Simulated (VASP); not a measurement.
# Cs in VASP: further runs, part 2 of 2

VASP 6.6.1. Earlier steps stand in the parts before.

### Step 5. Single point, r2SCAN

This run uses another cell than the first one, of 125.31 Å³/atom.

POSCAR reads:

```
Cs
1.0
    3.1155626566     -4.4585452461     -0.0595035978
    3.1155626566      4.4585452461     -0.0595035978
   -2.7442816875      0.0000000000      4.5627522984
Cs
1
Direct
    0.0000000000      0.0000000000      0.5000000000
```

INCAR.step1 reads:

```
SYSTEM = Cs
ALGO = Normal
EDIFF = 1E-4
ENCUT = 520
GGA = PE
ISMEAR = -1
LASPH = .True.
LCHARG = .False.
LREAL = .False.
LWAVE = .True.
NBANDS = 10
NELM = 80
PREC = Accurate
SIGMA = 0.05
```

INCAR.step2 reads:

```
SYSTEM = Cs
ALGO = Normal
EDIFF = 1E-7
ENCUT = 520
ISIF = 2
ISMEAR = -1
ISTART = 1
LASPH = .True.
LCHARG = .True.
LELF = .True.
LMIXTAU = .True.
LREAL = .False.
LVHAR = .True.
LWAVE = .False.
METAGGA = R2SCAN
NBANDS = 10
NELM = 80
PREC = Accurate
SIGMA = 0.05
```

KPOINTS reads:

```
k-points
0
Gamma
  6 6 6
  0 0 0
```

Potentials or basis: VASP PAW PBE potentials, release 64 (Cs_sv).

The run is started by

```sh
> cat potpaw_PBE.64/Cs_sv/POTCAR > POTCAR
> cp INCAR.step1 INCAR
> mpirun -np 1 vasp_std > vasp.out
> cp INCAR.step2 INCAR
> mpirun -np 1 vasp_std > vasp.out
```

OUTCAR:

```text
SYSTEM = Cs
   EDIFF = 1E-7
   ENCUT = 520
   ISIF = 2
   ISMEAR = -1
   ISTART = 1
   LASPH = .True.
   LREAL = .False.
   METAGGA = R2SCAN
   NELM = 80
   PREC = Accurate

 ion  position               nearest neighbor table
   1  0.000  0.000  0.500-

  LATTYP: Found a base centered monoclinic cell.
 ALAT       =     6.2322616586
 B/A-ratio  =     1.4307952683
 C/A-ratio  =     0.8543370649
 COS(beta)  =    -0.5316807402

  Lattice vectors:

 A1 = (   3.1155626566,  -4.4585452461,  -0.0595035978)
 A2 = (   3.1155626566,   4.4585452461,  -0.0595035978)
 A3 = (  -2.7442816875,   0.0000000000,   4.5627522984)

Analysis of symmetry for initial positions (statically):
=====================================================================
 Subroutine PRICEL returns:
 Original cell was already a primitive cell.

 Routine SETGRP: Setting up the symmetry group for a
 base centered monoclinic supercell.

 Subroutine GETGRP returns: Found  4 space group operations
 (whereof  4 operations were pure point group operations)
 out of a pool of  4 trial point group operations.

The static configuration has the point symmetry C_2h.

Analysis of symmetry for dynamics (positions and initial velocities):
=====================================================================
 Subroutine PRICEL returns:
 Original cell was already a primitive cell.

 Routine SETGRP: Setting up the symmetry group for a
 base centered monoclinic supercell.

 Subroutine GETGRP returns: Found  4 space group operations
 (whereof  4 operations were pure point group operations)
 out of a pool of  4 trial point group operations.

The dynamic configuration has the point symmetry C_2h.

 Subroutine INISYM returns: Found  4 space group operations
 (whereof  4 operations are pure point group operations),
 and found     1 'primitive' translations

----------------------------------------------------------------------------------------

                                     Primitive cell

  volume of cell :     125.3051

  direct lattice vectors                    reciprocal lattice vectors
     3.115562657 -4.458545246 -0.059503598     0.162349573 -0.112144202  0.097645660
     3.115562657  4.458545246 -0.059503598     0.162349573  0.112144202  0.097645660
    -2.744281688  0.000000000  4.562752298     0.004234455  0.000000000  0.221712789

  length of vectors
     5.439567727  5.439567727  5.324452133     0.220155357  0.220155357  0.221753222

  position of ions in fractional coordinates (direct lattice)
     0.000000000  0.000000000  0.500000000

  ion indices of the primitive-cell ions
   primitive index   ion index
                 1           1

----------------------------------------------------------------------------------------

 KPOINTS: k-points

Automatic generation of k-mesh.
 Grid dimensions read from file:
 generate k-points for:    6    6    6

 Generating k-lattice:

  Cartesian coordinates                     Fractional coordinates (reciprocal lattice)
     0.027058262 -0.018690700  0.016274277     0.166666667 -0.000000000  0.000000000
     0.027058262  0.018690700  0.016274277    -0.000000000  0.166666667  0.000000000
     0.000705742  0.000000000  0.036952131     0.000000000  0.000000000  0.166666667

  Length of vectors
     0.036692559  0.036692559  0.036958870

  Shift w.r.t. Gamma in fractional coordinates (k-lattice)
     0.000000000  0.000000000  0.000000000

 Subroutine IBZKPT returns following result:
 ===========================================

 Found     68 irreducible k-points:

 Following reciprocal coordinates:
            Coordinates               Weight
  0.000000  0.000000  0.000000      1.000000
  0.166667  0.000000 -0.000000      4.000000
  0.333333  0.000000 -0.000000      4.000000
  0.500000  0.000000  0.000000      2.000000
  0.166667  0.166667 -0.000000      2.000000
  0.333333  0.166667  0.000000      4.000000
[... 16 lines left out ...]
 -0.333333  0.166667  0.166667      4.000000
 -0.166667  0.166667  0.166667      4.000000
 [... further k-points ...]
   k-points           NKPTS =     68   k-points in BZ     NKDIM =     68   number of bands    NBANDS=     10
   number of dos      NEDOS =    301   number of ions     NIONS =      1
   total plane-waves  NPLWV =  64000
   dimension x,y,z NGX =    40 NGY =   40 NGZ =   40
   dimension x,y,z NGXF=    80 NGYF=   80 NGZF=   80
   ions per type =               1
   NGX,Y,Z   is equivalent  to a cutoff of  12.22, 12.22, 12.49 a.u.
   NGXF,Y,Z  is equivalent  to a cutoff of  24.45, 24.45, 24.98 a.u.
 SYSTEM =  Cs
   PREC   = accura    normal or accurate (medium, high low for compatibility)
   ISTART =      1    job   : 0-new  1-cont  2-samecut
   ICHARG =      0    charge: 1-file 2-atom 10-const
   ISPIN  =      1    spin polarized calculation?
   LNONCOLLINEAR =      F non collinear calculations
   LSORBIT =      F    spin-orbit coupling
   LASPH  =      T    aspherical Exc in radial PAW
   ENCUT  =  520.0 eV  38.22 Ry    6.18 a.u.  10.11 10.11  9.90*2*pi/ulx,y,z
   NELM   =     80;   NELMIN=  2; NELMDL=  0     # of ELM steps
   EDIFF  = 0.1E-06   stopping-criterion for ELM
   LREAL  =      F    real-space projection
   EDIFFG = 0.1E-05   stopping-criterion for IOM
   NSW    =      0    number of steps for IOM
   IBRION =     -1    ionic relax: 0-MD 1-quasi-New 2-CG
   NFREE  =      0    steps in history (QN), initial steepest desc. (CG)
   ISIF   =      2    stress and relaxation
   ISYM   =      2    0-nonsym 1-usesym 2-fastsym
   POTIM  = 0.5000    time-step for ionic-motion
   TEBEG  =    0.0;   TEEND  =   0.0 temperature during run
   PSTRESS=    0.0 pullay stress
   NELECT =       9.0000    total number of electrons
   NUPDOWN=      -1.0000    fix difference up-down
   EMIN   =  10.00;   EMAX   =-10.00  energy-range for DOS
   EFERMI =   0.00;   METHOD = LEGACY
   ISMEAR =    -1;   SIGMA  =   0.05  broadening in eV -4-tet -1-fermi 0-gaus
   EFERMI_NEDOS =   21; number of points for ismear=-14 and -15
   IALGO  =     38    algorithm
   IMIX   =      4    mixing-type and parameters
     AMIX     =   0.40;   BMIX     =  1.00
     AMIX_MAG =   1.60;   BMIX_MAG =  1.00
  volume/ion in A,a.u.               =     125.31       845.60
  Fermi-wavevector in a.u.,A,eV,Ry     =   0.680507  1.285972  6.300722  0.463090
  Thomas-Fermi vector in A             =   1.759018
   LORBIT       =      0    0 simple, 1 ext, 2 COOP (PROOUT), +10 PAW based schemes
   METAGGA = R2SCAN    functional components
   LHFCALC =     F    Hartree Fock is set to
   AEXX    =    0.0000 exact exchange contribution
   IVDW    =     0    specifies the selected vdW correction
   LEPSILON=     F    determine dielectric tensor
   LRPA    =     F    only Hartree local field effects (RPA)
 non-spin polarized calculation
  energy-cutoff  :      520.00
  volume of cell :      125.31
 maximum number of plane-waves:      3397
   NGX = 21   NGY = 21   NGZ = 19

 number of electron       9.0000000 magnetization

 Free energy of the ion-electron system (eV)
  ---------------------------------------------------
  ext. energy  EPLUGINS =         0.00000000
  ---------------------------------------------------
  free energy    TOTEN  =       -25.01397983 eV

  energy without entropy =      -24.99899163  energy(sigma->0) =      -25.00648573

 E-fermi :   0.3538     XC(G=0):  -5.4155

 val. band max:        0.3435346993   @ k =   0.5000   0.1667  -0.0000
 cond. band min:       0.3604986265   @ k =   0.5000   0.3333   0.0000
 fundamental gap:      0.0169639272
 Fermi energy:         0.3538000391

 k-point     1 :       0.0000    0.0000    0.0000
  band No.  band energies     occupation
      1     -24.5103      2.00000
      2     -10.8887      2.00000
      3     -10.8877      2.00000
      4     -10.8859      2.00000
      5      -1.3598      2.00000
      6       2.9437      0.00000
      7       3.0563      0.00000
      8       3.2281      0.00000
      9       3.8864      0.00000
     10       4.0172      0.00000

 k-point     2 :       0.1667    0.0000   -0.0000
  band No.  band energies     occupation
      1     -24.5093      2.00000
      2     -10.9132      2.00000
      3     -10.8946      2.00000
      4     -10.8867      2.00000
      5      -1.0775      2.00000
      6       2.5842      0.00000
      7       2.7043      0.00000
      8       3.4427      0.00000
      9       3.8531      0.00000
     10       3.9198      0.00000
[... 274 lines left out ...]
 k-point    24 :      -0.1667    0.1667    0.1667
  band No.  band energies     occupation
      1     -24.5079      2.00000
      2     -10.9195      2.00000
      3     -10.9073      2.00000
      4     -10.9026      2.00000
      5      -0.7929      2.00000
      6       2.6287      0.00000
      7       2.7639      0.00000
      8       2.8855      0.00000
      9       3.4271      0.00000
     10       4.3383      0.00000

 [... further k-points ...]
[... 5 lines left out ...]
  --------------------------------------------------------------------------------------
  -------------------------------------------------------------------------------------
  Total       -0.0293427     -0.0343518     -0.0348959      0.0000000      0.0000000     -0.0096519
  in kB       -0.3751819     -0.4392288     -0.4461866      0.0000000      0.0000000     -0.1234108
  external PRESSURE =      -0.4201991 kB  Pullay stress =       0.0000000 kB

 VOLUME and BASIS-vectors are now :
 -----------------------------------------------------------------------------
  energy-cutoff  :      520.00
  volume of cell :      125.31
      direct lattice vectors                 reciprocal lattice vectors
     3.115562657 -4.458545246 -0.059503598     0.162349573 -0.112144202  0.097645660
     3.115562657  4.458545246 -0.059503598     0.162349573  0.112144202  0.097645660
    -2.744281688  0.000000000  4.562752298     0.004234455  0.000000000  0.221712789

 POSITION                                       TOTAL-FORCE (eV/Angst)
 -----------------------------------------------------------------------------------
     -1.37214      0.00000      2.28138        -0.000000      0.000000      0.000000
 -----------------------------------------------------------------------------------
    total drift:                               -0.000000      0.000000      0.000000

  FREE ENERGIE OF THE ION-ELECTRON SYSTEM (eV)
  ---------------------------------------------------
  free  energy   TOTEN  =       -25.0139798298 eV

  energy  without entropy=      -24.9989916280  energy(sigma->0) =      -25.00648573
```

OSZICAR.step1:

```text
N       E                     dE             d eps       ncg     rms          rms(c)
DAV:   1     0.608551360162E+02    0.60855E+02   -0.29441E+03  1360   0.597E+02
DAV:   2     0.456755651839E+01   -0.56288E+02   -0.55325E+02  1772   0.111E+02
DAV:   3    -0.761497725551E+00   -0.53291E+01   -0.53229E+01  1574   0.434E+01
DAV:   4    -0.841414050443E+00   -0.79916E-01   -0.79900E-01  1786   0.619E+00
DAV:   5    -0.841856971358E+00   -0.44292E-03   -0.44290E-03  2000   0.418E-01    0.130E-01
DAV:   6    -0.842773155784E+00   -0.91618E-03   -0.12441E-03  1708   0.170E-01    0.915E-02
DAV:   7    -0.844036878728E+00   -0.12637E-02   -0.36662E-03  1488   0.301E-01    0.340E-02
DAV:   8    -0.844113901157E+00   -0.77022E-04   -0.12091E-04  1550   0.667E-02
   1 F= -.84411390E+00 E0= -.83621008E+00  d E =-.158077E-01
```

Run time: 7 min. Hardware: 1 thread of AMD EPYC 7R13 (Zen 3), shared host; peak memory 0.26 GiB.

What came out:

```yaml
Free_energy: -25.0140 eV
Pressure: 0.0 GPa
Band_gap_on_the_k_mesh: zero (an odd number of electrons rules out a gap without spin polarisation)
```

Levels at points of the mesh, in eV from the Fermi level:
```
           k point  band 1  band 2  band 3  band 4  band 5  band 6  band 7  band 8  band 9
(0.00, 0.00, 0.00)  -24.86  -11.24  -11.24  -11.24   -1.71    2.59    2.70    2.87    3.53
(0.50, 0.00, 0.00)  -24.86  -11.34  -11.27  -11.24    0.08    0.62    1.81    3.56    4.15
(0.50, 0.50, 0.00)  -24.86  -11.35  -11.28  -11.24    0.12    0.70    1.88    3.38    3.96
(0.00, 0.00, 0.50)  -24.86  -11.35  -11.27  -11.24    0.10    0.65    1.90    3.40    4.00
(0.50, 0.00, 0.50)  -24.86  -11.36  -11.28  -11.24    0.17    0.83    1.80    3.37    3.93
(0.50, 0.50, 0.50)  -24.86  -11.33  -11.32  -11.30    0.69    0.73    2.94    2.98    3.16
```

Caveat: the PAW data sets were made with another functional, which shifts forces and pressure a little; spin-orbit coupling is left out, which moves the levels of the heavy elements.

### Step 6. Overview

| cell | gap on the mesh (eV) | pressure (GPa) |
| --- | --- | --- |
| a = 3.079 Å, angles 103.3°, 1 atom | none | 31.7 |
| a = 3.157 Å, angles 102.3°, 1 atom | none | 21.2 |
| a = 3.290 Å, angles 100.8°, 1 atom | none | 10.7 |
| a = 5.440, b = 5.440, c = 5.324 Å, angles 107.7, 107.7, 110.1°, 1 atom | none | 0.0 |

Alike in all rows: task single point; level r2SCAN; potentials or basis VASP PAW PBE potentials, release 64 (Cs_sv); no spin polarisation; k mesh 6 × 6 × 6; cutoff (eV) 520; smearing fermi-dirac 0.05 eV.

Caveats: some runs use coarse meshes; the PAW data sets were made with another functional, which shifts forces and pressure a little; spin-orbit coupling is left out, which moves the levels of the heavy elements; the cell stands under pressure (at least some runs).

Absolute energies hang on the potentials; compare differences alone.

The gap in the log of VASP goes by the Fermi energy; the results here count the filled bands.